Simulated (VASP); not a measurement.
Input of a VASP 6.6.1 run:

File INCAR:

```
SYSTEM = Mg2Ti3O3
ALGO = Normal ; EDIFF = 1E-7
EDIFFG = -0.08 ; ENCUT = 600
GGA = PE ; IBRION = 2
ISIF = 3 ; ISMEAR = 0
ISPIN = 2 ; LASPH = .TRUE.
LCHARG = .FALSE. ; LMAXMIX = 4
LORBIT = 11 ; LREAL = .FALSE.
LWAVE = .FALSE. ; MAGMOM = 0 0 1 1 1 0 0 0
NELM = 150 ; NSW = 36
PREC = Accurate ; SIGMA = 0.2
```

KPOINTS

```
k-points
0
G
  5 5 2
  0 0 0
```

Contents of POSCAR:

```
Mg2Ti3O3
1.0
    4.0636183900      0.0000000000      0.0000000000
   -2.0318091900      3.5191967600      0.0000000000
    0.0000000000      0.0000000000      7.8335404700
Mg Ti O
2 3 3
Direct
    0.3333333300      0.6666666700      0.0000000000
    0.6666666700      0.3333333300      0.0000000000
    0.0000000000      0.0000000000      0.6321286500
    0.0000000000      0.0000000000      0.3678713500
    0.0000000000      0.0000000000      0.0000000000
    0.5000000000      0.0000000000      0.5000000000
    0.0000000000      0.5000000000      0.5000000000
    0.5000000000      0.5000000000      0.5000000000
```

Potentials or basis: VASP PAW PBE potentials, release 64 (Mg, Ti_sv, O).

Run with:

```sh
$ cat potpaw_PBE.64/Mg/POTCAR potpaw_PBE.64/Ti_sv/POTCAR potpaw_PBE.64/O/POTCAR > POTCAR
$ mpirun -np 1 vasp_std > vasp.out
```

**Question.** Estimate the relaxed volume.

**Answer.** 15.68 Å³/atom.

**Question.** Estimate the net moment.

**Answer.** 0.49 μB per cell.

Step by step:
```
step  energy change (eV)  largest force (eV/Å)  pressure (GPa)  volume (Å³)
   1              0.0000                2.5017           24.98       112.02
   2             -2.2684                0.8261           -8.40       150.18
   3             -2.6428                0.3447           -2.26       136.97
   4             -2.6433                0.3751           -2.61       137.54
   5             -2.8321                0.7232           -1.48       133.78
   6             -2.8437                1.0677           -1.05       132.73
   7             -2.9434                0.7039           -0.50       129.26
   8             -2.9998                0.1773            0.95       123.75
   9             -3.0005                0.2487            0.79       124.30
  10             -3.0037                0.1400           -0.50       126.13
  11             -3.0057                0.0052           -0.02       125.43
```

Caveat: the k points lie up to 0.45 Å⁻¹ apart in the final cell; a moment this small can come from the mesh or the smearing.

Time and hardware: the PBE cell relaxation behind this (8 atoms in its input) took 20 min of wall time on one MPI rank of AMD EPYC 9R45 (Zen 5). The host was shared, so the time is rough.
